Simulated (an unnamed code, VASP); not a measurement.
**AlZn: VASP beside the unnamed code**

```xyz
2
Lattice="0.0000 2.4541 2.4541 2.4541 0.0000 2.4541 2.4541 2.4541 0.0000" Properties=species:S:1:pos:R:3 pbc="T T T"
Al    0.0000    0.0000    0.0000
Zn    2.4541    2.4541    2.4541
```

Alike in both runs: task relaxation of cell and atoms; functional PBE; k mesh 6 × 6 × 6; occupations gaussian, width 0.1 eV; no spin polarisation.

|  | VASP | unnamed code |
| --- | --- | --- |
| version | VASP 6.6.1 | unnamed code |
| potentials or method | VASP PAW PBE potentials, release 64 (Al, Zn) | scalar-relativistic, plane waves, PAW |
| plane-wave cutoff (eV) | 600 | 420 |
| valence electrons in the cell | 15 | 15 |

```tsv
	VASP	unnamed code	unnamed code less VASP
gap on the k mesh at the Fermi level, each at its own relaxed structure (eV)	none	none	-
relaxed volume (Å³/atom)	18.62	18.65	+0.033
relaxed length of the cell vector where the two differ most in proportion (Å)	3.748	3.751	+0.0022
```

A gap of «none» marks a metal or a gap that the smearing closes.

The k mesh is coarse, so the values compare programs but aren't converged. Noted on VASP's run: the volume moved by over 15 %.

Time and hardware:

- unnamed code: 4.8 s of wall time on 1 thread of an Arm Neoverse V1, started by `dft run input.yaml --threads 1 --pin off --max-ram 2560MiB --backend cpu --events-out ev --progress --plain --runs-dir out`.

Each time is that of a single run on a host shared with other jobs, which can slow it. The unnamed code's time covers its whole relaxation, of 7 steps. The unnamed code was a development build. These times show the scale of the cost.
